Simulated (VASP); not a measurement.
Crystal: In2S.

```
In S
1.0
     3.42052    0.00000    0.00000
     0.00000    3.42052    0.00000
     0.00000    0.00000    7.82405
In S
2 1
Direct
  0.00000 0.00000 0.67124
  0.00000 0.00000 0.32876
  0.00000 0.00000 0.00000
```

The cell was generated, and may not be a known phase.

```yaml
Program: VASP 6.6.1
Task: relaxation of cell and atoms
Functional: PBE
Potentials_or_basis: VASP PAW PBE potentials, release 64 (In_d, S)
Cutoff: 500 eV
k_mesh: 4 × 4 × 2
Occupations: gaussian, width 0.15 eV
Spin: no spin polarisation
```

At the start: pressure -0.4 GPa; volume 30.51 Å³/atom.

Task: Where does the relaxation end?

Result: Over 17 steps the energy falls by 318.4 meV/atom and the volume is 25.63 Å³/atom (-16.0 %); space group P4/mmm (No. 123, to 0.1 Å) before and after.

Step by step:
```
step  energy change (eV)  largest force (eV/Å)  pressure (GPa)  volume (Å³)
   1              0.0000                1.8749           -0.36        91.54
   2             -0.4501                0.4914           -3.60        90.39
   3             -0.6056                0.1029           -3.74        89.44
   4             -0.8142                0.0714           -3.36        87.03
   5             -0.5048                0.3798            4.27        80.42
   6             -0.8581                0.0671           -2.98        86.15
   7             -0.8688                0.1531           -1.95        84.71
   8             -0.8712                0.0977           -2.63        85.57
   9             -0.8893                0.4226            2.27        77.05
  10             -0.9172                0.1868           -0.23        80.52
  11             -0.9237                0.2033           -0.23        80.11
  12             -0.9387                0.2443           -0.12        78.87
  13             -0.9284                0.2476            0.47        76.36
  14             -0.9417                0.2734            0.05        78.07
  15             -0.9442                0.2472            0.02        77.95
  16             -0.9501                0.1682           -0.02        77.59
  17             -0.9551                0.0095           -0.05        76.88
```

Final structure:
```
In S
1.0
     2.95023    0.00000    0.00000
     0.00000    2.95023    0.00000
     0.00000    0.00000    8.83288
In S
2 1
Direct
  0.00000 0.00000 0.69826
  0.00000 0.00000 0.30174
  0.00000 0.00000 0.00000
```

Caveat: the k points lie up to 0.53 Å⁻¹ apart in the final cell, too coarse for converged energies and pressures of a metal; the volume moved by over 15 % at a fixed basis, so the end points are rough.

Timing: the PBE cell relaxation behind this (3 atoms in its input) took 6.5 min (wall time) on one MPI rank of Intel Xeon (Emerald Rapids). The command was `mpirun -np 1 vasp_std > vasp.out`. The host was shared, so the time is rough.
